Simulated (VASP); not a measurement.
# Ag (I4/mmm) in VASP: notebook, part 2 of 2

VASP 6.6.1. Earlier steps stand in the parts before.

### 3 Single point, r2SCAN (strain -0.080 along x and y, +0.080 along z)

POSCAR reads:

```
Ag
1.0
    0.0000000000      1.8796520000      2.2065480000
    1.8796520000      0.0000000000      2.2065480000
    1.8796520000      1.8796520000      0.0000000000
Ag
1
Direct
    0.0000000000      0.0000000000      0.0000000000
```

INCAR.step1 reads:

```
ALGO = Normal
EDIFF = 1E-4
ENCUT = 520
GGA = PE
ISMEAR = 0
LASPH = True
LCHARG = False
LREAL = False
LWAVE = True
NBANDS = 12
NELM = 80
PREC = Accurate
SIGMA = 0.15
```

INCAR.step2 reads:

```
ALGO = Normal
EDIFF = 1E-7
ENCUT = 520
ISIF = 2
ISMEAR = 0
ISTART = 1
LASPH = True
LCHARG = True
LELF = True
LMIXTAU = True
LREAL = False
LVHAR = True
LWAVE = False
METAGGA = R2SCAN
NBANDS = 12
NELM = 80
PREC = Accurate
SIGMA = 0.15
```

KPOINTS reads:

```
k-points
0
Gamma
  20 20 20
```

Potentials or basis: VASP PAW PBE potentials, release 64 (Ag).

Run with:

```sh
$ cat potpaw_PBE.64/Ag/POTCAR > POTCAR
$ cp INCAR.step1 INCAR
$ mpirun -np 1 vasp_std > vasp.out
$ cp INCAR.step2 INCAR
$ mpirun -np 1 vasp_std > vasp.out
```

It took 4 min on 1 thread of Intel Xeon Platinum 8488C (Sapphire Rapids), shared host; peak memory 0.23 GiB.

Results (log left out):

| Item | Value |
| --- | --- |
| Free energy | -21.2281 eV |
| Pressure | 16.4 GPa |
| Band gap on the k mesh | zero (an odd number of electrons rules out a gap without spin polarisation) |

Stress tensor (GPa, compression positive):
```
20.96  0.00  0.00
 0.00 20.96  0.00
 0.00  0.00  7.17
```

Levels at points of the mesh, in eV from the Fermi level:
| k point | band 4 | band 5 | band 6 | band 7 | band 8 | band 9 |
| --- | --- | --- | --- | --- | --- | --- |
| (0.00, 0.00, 0.00) | -5.12 | -5.12 | -3.80 | 17.16 | 19.09 | 22.00 |
| (0.50, 0.00, 0.00) | -3.64 | -3.26 | -0.63 | 4.29 | 14.54 | 19.42 |
| (0.50, 0.50, 0.00) | -3.28 | -3.28 | -0.25 | 4.92 | 13.72 | 13.72 |
| (0.50, 0.00, 0.50) | -3.60 | -2.64 | 2.66 | 9.12 | 10.59 | 10.91 |

Caveat: the cell differs from its parent crystal (strain -0.080 along x and y, +0.080 along z); the stress differs along the axes, from 7 to 21 GPa; the PAW data sets were made with another functional, which shifts forces and pressure a little.

### 4 Single point, r2SCAN (strain +0.080 along x and y, +0.000 along z)

POSCAR reads:

```
Ag
1.0
    0.0000000000      2.2065480000      2.0431000000
    2.2065480000      0.0000000000      2.0431000000
    2.2065480000      2.2065480000      0.0000000000
Ag
1
Direct
    0.0000000000      0.0000000000      0.0000000000
```

INCAR.step1 reads:

```
ALGO = Normal ; EDIFF = 1E-4
ENCUT = 520 ; GGA = PE
ISMEAR = 0 ; LASPH = T
LCHARG = F ; LREAL = F
LWAVE = T ; NBANDS = 12
NELM = 60 ; PREC = Accurate
SIGMA = 0.15
```

INCAR.step2 reads:

```
ALGO = Normal ; EDIFF = 1E-6
ENCUT = 520 ; ISIF = 2
ISMEAR = 0 ; ISTART = 1
LASPH = T ; LCHARG = F
LMIXTAU = T ; LREAL = F
LWAVE = F ; METAGGA = R2SCAN
NBANDS = 12 ; NELM = 60
PREC = Accurate ; SIGMA = 0.15
```

KPOINTS is that of step 3.

Potentials or basis: VASP PAW PBE potentials, release 64 (Ag).

Run with:

```sh
$ cat potpaw_PBE.64/Ag/POTCAR > POTCAR
$ cp INCAR.step1 INCAR
$ mpirun -np 1 vasp_std > vasp.out
$ cp INCAR.step2 INCAR
$ mpirun -np 1 vasp_std > vasp.out
```

OUTCAR:

```text
EDIFF = 1E-6
   ENCUT = 520
   ISIF = 2
   ISMEAR = 0
   ISTART = 1
   LASPH = T
   LREAL = F
   METAGGA = R2SCAN
   NELM = 60
   PREC = Accurate

 ion  position               nearest neighbor table
   1  0.000  0.000  0.000-

  LATTYP: Found a body centered tetragonal cell.
 ALAT       =     3.1205301076
 C/A-ratio  =     1.3094570022

  Lattice vectors:

 A1 = (   0.0000000000,  -2.2065480000,  -2.0431000000)
 A2 = (   0.0000000000,   2.2065480000,  -2.0431000000)
 A3 = (   2.2065480000,   0.0000000000,   2.0431000000)
[... 539 lines left out ...]

 [... further k-points ...]

------------------------ aborting loop because EDIFF is reached ----------------------------------------

  FORCE on cell =-STRESS in cart. coord.  units (eV):
  Direction    XX          YY          ZZ          XY          YZ          ZX
  --------------------------------------------------------------------------------------
  -------------------------------------------------------------------------------------
  Total       -1.2379852     -1.2379852     -1.0975197      0.0000000      0.0000000      0.0000000
  in kB      -99.6964423    -99.6964423    -88.3845861      0.0000000      0.0000000      0.0000000
  external PRESSURE =     -95.9258236 kB  Pullay stress =       0.0000000 kB

 VOLUME and BASIS-vectors are now :
 -----------------------------------------------------------------------------
  energy-cutoff  :      520.00
  volume of cell :       19.90
      direct lattice vectors                 reciprocal lattice vectors
     0.000000000  2.206548000  2.043100000    -0.226598288  0.226598288  0.244726151
     2.206548000  0.000000000  2.043100000     0.226598288 -0.226598288  0.244726151
     2.206548000  2.206548000  0.000000000     0.226598288  0.226598288 -0.244726151

 POSITION                                       TOTAL-FORCE (eV/Angst)
 -----------------------------------------------------------------------------------
      0.00000      0.00000      0.00000         0.000000     -0.000000      0.000000
 -----------------------------------------------------------------------------------
    total drift:                               -0.000000     -0.000000     -0.000000

  FREE ENERGIE OF THE ION-ELECTRON SYSTEM (eV)
  ---------------------------------------------------
  free  energy   TOTEN  =       -21.2656131414 eV

  energy  without entropy=      -21.2625859074  energy(sigma->0) =      -21.26409952
```

OSZICAR.step1:

```text
N       E                     dE             d eps       ncg     rms          rms(c)
DAV:   1     0.514062553680E+02    0.51406E+02   -0.53910E+03 15528   0.810E+02
DAV:   2    -0.204840180596E+01   -0.53455E+02   -0.50371E+02 17716   0.187E+02
DAV:   3    -0.286368046304E+01   -0.81528E+00   -0.81480E+00 18196   0.246E+01
DAV:   4    -0.286633424466E+01   -0.26538E-02   -0.26537E-02 17492   0.148E+00
DAV:   5    -0.286635841237E+01   -0.24168E-04   -0.24167E-04 17892   0.128E-01    0.354E+00
DAV:   6    -0.266861145995E+01    0.19775E+00   -0.87252E-01 16700   0.813E+00    0.249E+00
DAV:   7    -0.266521471458E+01    0.33967E-02   -0.39947E-03 17620   0.652E-01    0.146E+00
DAV:   8    -0.266368812995E+01    0.15266E-02   -0.74918E-04 16988   0.232E-01    0.524E-02
DAV:   9    -0.266370106936E+01   -0.12939E-04   -0.94118E-06  9308   0.248E-02
   1 F= -.26637011E+01 E0= -.26621289E+01  d E =-.314440E-02
```

Run time: 5.5 min. Hardware: 1 thread of Oxide Virtual Turin-like, shared host; peak memory 0.23 GiB.

What came out:

* Free energy: -21.2656 eV
* Pressure: -9.6 GPa
* Band gap on the k mesh: zero (an odd number of electrons rules out a gap without spin polarisation)

Stress tensor (GPa, compression positive):
```
-9.97  0.00  0.00
 0.00 -9.97  0.00
 0.00  0.00 -8.84
```

Levels at points of the mesh, in eV from the Fermi level:
| k point | band 4 | band 5 | band 6 | band 7 | band 8 | band 9 |
| --- | --- | --- | --- | --- | --- | --- |
| (0.00, 0.00, 0.00) | -4.42 | -4.08 | -3.72 | 16.24 | 18.74 | 18.74 |
| (0.50, 0.00, 0.00) | -3.35 | -3.17 | 0.05 | 2.89 | 15.00 | 16.02 |
| (0.50, 0.50, 0.00) | -3.08 | -3.08 | 2.68 | 7.00 | 9.41 | 9.41 |
| (0.50, 0.00, 0.50) | -3.24 | -2.99 | 1.45 | 5.20 | 10.74 | 10.76 |

Caveat: the cell differs from its parent crystal (strain +0.080 along x and y, +0.000 along z); the cell stands under tension; the PAW data sets were made with another functional, which shifts forces and pressure a little.

### 5 Summary

| cell | gap on the mesh (eV) | pressure (GPa) |
| --- | --- | --- |
| a = 2.837, b = 2.837, c = 2.658 Å, angles 62.1, 62.1, 55.9°, 1 atom | none | 23.2 |
| a = 2.899, b = 2.899, c = 2.658 Å, angles 62.7, 62.7, 54.6°, 1 atom | none | 16.4 |
| a = 3.007, b = 3.007, c = 3.121 Å, angles 58.7, 58.7, 62.5°, 1 atom | none | -9.6 |

Alike in all rows: task single point; level r2SCAN; potentials or basis VASP PAW PBE potentials, release 64 (Ag); no spin polarisation; k mesh 20 × 20 × 20; cutoff (eV) 520; smearing gaussian 0.15 eV.

Caveats: the PAW data sets were made with another functional, which shifts forces and pressure a little; the stress differs along the axes, from 16 to 27 GPa (at least some runs); the stress differs along the axes, from 7 to 21 GPa (at least some runs); the cell stands under tension (at least some runs).

Total energies depend on the potentials used, so only differences within one code and one set of settings carry meaning.
